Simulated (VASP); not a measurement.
Set up this calculation in VASP 6.6.1, as the native input.

- Task: relaxation of the atoms
- Functional: PBEsol
- Potentials or basis: VASP PAW PBE potentials, release 64 (Si, C)
- Cutoff: 520 eV
- k mesh: 1 × 1 × 1, shifted
- Occupations: fermi-dirac, width 0.05 eV
- Spin: no spin polarisation
- Dipole correction: no
- Further INCAR settings: LREAL = Auto; ALGO = Normal; EDIFF = 1e-07; ISYM = -1; IBRION = 2; EDIFFG = -0.03; NSW = 100

The structure of Si33C31 (a cell with a defect) lies in POSCAR:

```
Si33C31
1.0
    8.7137060000      0.0000000000      0.0000000000
    0.0000000000      8.7137060000      0.0000000000
    0.0000000000      0.0000000000      8.7137060000
Si C
33 31
Direct
    0.9957770000      0.0002840000      0.9980710000
    0.0039140000      0.0015060000      0.4986280000
    0.0001400000      0.5025580000      0.9989470000
    0.9954940000      0.5028090000      0.4976510000
    0.4999520000      0.0022370000      0.0012740000
    0.4980620000      0.9987940000      0.5007490000
    0.5011420000      0.4987890000      0.9997960000
    0.5005290000      0.4992120000      0.4964440000
    0.6231870000      0.6241680000      0.6257170000
    0.2503240000      0.2519100000      0.0030260000
    0.2468030000      0.2523030000      0.5024410000
    0.2505150000      0.7500170000      0.9987540000
    0.2509380000      0.7498970000      0.5015780000
    0.7489430000      0.2480350000      0.9961110000
    0.7516090000      0.2499980000      0.5027840000
    0.7456140000      0.7500420000      0.0005540000
    0.7464260000      0.7457560000      0.4976810000
    0.2441780000      0.0032020000      0.2486550000
    0.2477880000      0.0020920000      0.7541730000
    0.2480700000      0.5002720000      0.2456180000
    0.2524000000      0.5014520000      0.7504560000
    0.7499900000      0.0041280000      0.2495630000
    0.7550950000      0.9986790000      0.7492550000
    0.7471540000      0.4994820000      0.2436010000
    0.7507370000      0.4994690000      0.7481840000
    0.0045300000      0.2510530000      0.2511870000
    0.0000820000      0.2494480000      0.7493860000
    0.9993060000      0.7536270000      0.2524750000
    0.0001580000      0.7512890000      0.7498950000
    0.5041780000      0.2512470000      0.2518990000
    0.4983070000      0.2477600000      0.7551080000
    0.4998210000      0.7514280000      0.2511320000
    0.5033380000      0.7485740000      0.7480050000
    0.1286590000      0.1232470000      0.1273510000
    0.1262300000      0.1281880000      0.6271880000
    0.1241070000      0.6230920000      0.1227370000
    0.1249850000      0.6212320000      0.6247070000
    0.6244680000      0.1254310000      0.1247520000
    0.6241440000      0.1254380000      0.6273380000
    0.6275910000      0.6286870000      0.1244550000
    0.3771110000      0.3748860000      0.1270790000
    0.3716760000      0.3711580000      0.6242780000
    0.3738530000      0.8751630000      0.1285990000
    0.3751520000      0.8753520000      0.6256740000
    0.8778970000      0.3733430000      0.1212150000
    0.8740550000      0.3794360000      0.6256630000
    0.8705730000      0.8730070000      0.1279880000
    0.8771060000      0.8716370000      0.6220030000
    0.3753610000      0.1297170000      0.3745610000
    0.3781180000      0.1225020000      0.8740860000
    0.3743150000      0.6223920000      0.3763380000
    0.3753440000      0.6273450000      0.8732650000
    0.8818270000      0.1257930000      0.3751440000
    0.8787830000      0.1205690000      0.8744870000
    0.8732670000      0.6245610000      0.3749610000
    0.8782800000      0.6285640000      0.8762360000
    0.1245730000      0.3742500000      0.3746820000
    0.1278450000      0.3726140000      0.8793090000
    0.1244980000      0.8767440000      0.3738480000
    0.1261400000      0.8754970000      0.8722010000
    0.6275290000      0.3775170000      0.3712640000
    0.6258180000      0.3780340000      0.8736200000
    0.6257000000      0.8725550000      0.3755770000
    0.6274550000      0.8776110000      0.8830970000
```

These files were run (other wordings do the same):

INCAR

```
SYSTEM = Si33C31
PREC = Accurate
ENCUT = 520
EDIFF = 1E-7
ISMEAR = -1
SIGMA = 0.05
LREAL = Auto
LASPH = .TRUE.
NELM = 120
ALGO = Normal
ISIF = 2
LWAVE = .FALSE.
LCHARG = .FALSE.
GGA = PS
IBRION = 2
NSW = 100
EDIFFG = -0.03
ISYM = -1
GGA_COMPAT = .FALSE.
NELMIN = 4
```

KPOINTS

```
explicit points
1
Reciprocal
  0.25000000   0.25000000   0.25000000 1
```

Potentials or basis: VASP PAW PBE potentials, release 64 (Si, C).

Launch:

```bash
$ cat potpaw_PBE.64/Si/POTCAR potpaw_PBE.64/C/POTCAR > POTCAR
$ mpirun -np 1 vasp_std > vasp.out
```

It gave:

The energy gained by relaxing is 99.7 meV/atom, the ionic steps are 16 and the pressure after relaxing is 5.5 GPa. The largest force after relaxing is 0.017 eV/Å. The band gap on the k mesh is 1.71 eV.

Caveat: the PAW data sets were made with another functional, which shifts forces and pressure a little.

Run time: 27 min on 1 thread of Intel(R) Xeon(R) 6975P-C (Granite Rapids) (shared host), peak memory 0.78 GiB.
